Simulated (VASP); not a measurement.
Write the native input for VASP 6.6.1 that does the following.

- Task: single point
- Functional: PBEsol
- Potentials or basis: VASP PAW PBE potentials, release 64 (Ti_sv, Co)
- Cutoff: 520 eV
- k mesh: 10 × 10 × 10
- Occupations: gaussian, width 0.1 eV
- Spin: collinear spin, ferromagnetic start
- Starting moments: [0.0, 0.0, 0.0, 0.0, 3.0, 3.0] μB
- Dipole correction: no
- Further INCAR settings: ALGO = Fast; EDIFF = 1e-07; NBANDS = 46

The structure of Ti2Co lies in POSCAR:

```
Ti2Co
1.0
    0.0000000000      3.5558688747      3.5558688747
    3.5558688747      0.0000000000      3.5558688747
    3.5558688747      3.5558688747      0.0000000000
Ti Co
4 2
Direct
    0.1250000000      0.1250000000      0.1250000000
    0.6250000000      0.1250000000      0.1250000000
    0.1250000000      0.1250000000      0.6250000000
    0.1250000000      0.6250000000      0.1250000000
    0.5000000000      0.5000000000      0.5000000000
    0.7500000000      0.7500000000      0.7500000000
```

The input as run:

INCAR

```
SYSTEM = Ti2Co
PREC = Accurate ; ENCUT = 520
EDIFF = 1E-7 ; ISMEAR = 0
SIGMA = 0.1 ; LREAL = .False.
LASPH = .True. ; NELM = 150
ALGO = Fast ; ISIF = 2
LWAVE = .False. ; LCHARG = .True.
ISPIN = 2 ; MAGMOM = 0 0 0 0 3 3
LORBIT = 11 ; LMAXMIX = 4
GGA = PS ; LELF = .True.
LVHAR = .True. ; NBANDS = 46
```

KPOINTS

```
Automatic mesh
0
Gamma
  10 10 10
  0 0 0
```

Potentials or basis: VASP PAW PBE potentials, release 64 (Ti_sv, Co).

Launch:

```bash
$ cat potpaw_PBE.64/Ti_sv/POTCAR potpaw_PBE.64/Co/POTCAR > POTCAR
$ mpirun -np 1 vasp_std > vasp.out
```

Results of the run:

The pressure is -5.8 GPa, the net moment is 2.11 μB per cell and the site moments are Ti -0.01; Co +1.20 μB. The valence electrons inside the program's atomic spheres are Ti 10.53; Co 7.89.

Caveat: the cell stands under tension; the PAW data sets were made with another functional, which shifts forces and pressure a little.

Run time: 30 min on 1 thread of Intel(R) Xeon(R) 6975P-C (Granite Rapids) (shared host), peak memory 0.48 GiB.
